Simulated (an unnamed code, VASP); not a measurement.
# ZnCu in VASP and in the unnamed code

```
CELL_PARAMETERS angstrom
2.77135 0.00000 0.00000
0.00000 2.77135 0.00000
0.00000 0.00000 3.32562
ATOMIC_POSITIONS crystal
Zn 0.50000 0.50000 0.50000
Cu 0.00000 0.00000 0.00000
```

Alike in both runs: task single point; functional PBE; k mesh 18 × 18 × 18; occupations gaussian, width 0.15 eV; no spin polarisation.

|  | VASP | unnamed code |
| --- | --- | --- |
| version | VASP 6.6.1 | unnamed code |
| potentials or method | VASP PAW PBE potentials, release 64 (Zn, Cu) | scalar-relativistic, plane waves, PAW |
| plane-wave cutoff (eV) | 520 | 420 |
| valence electrons in the cell | 23 | 31 |

```csv
,VASP,unnamed code,unnamed code less VASP
gap on the k mesh at the Fermi level (eV),none,none,-
pressure (GPa),3.4,2.4,-1.07
"traceless stress, the component that is largest in VASP (GPa)",0.14,0.16,+0.027
```

A gap of «none» marks a metal or a gap that the smearing closes. VASP's potentials hold 23 valence electrons a cell and the unnamed code's 31, so a difference there can come from the potentials and not from the codes.

Cost of the runs:

- unnamed code: 21 s of wall time on 1 thread of an Arm Neoverse N1, started by `dft run input.yaml --threads 1 --pin off --max-ram 2560MiB --backend cpu --events-out ev --progress --plain --runs-dir out`.

Each run was timed once on a host shared with other jobs, which can slow it. A run may also have computed things that aren't shown. The unnamed code was a development build. These times show the scale of the cost.
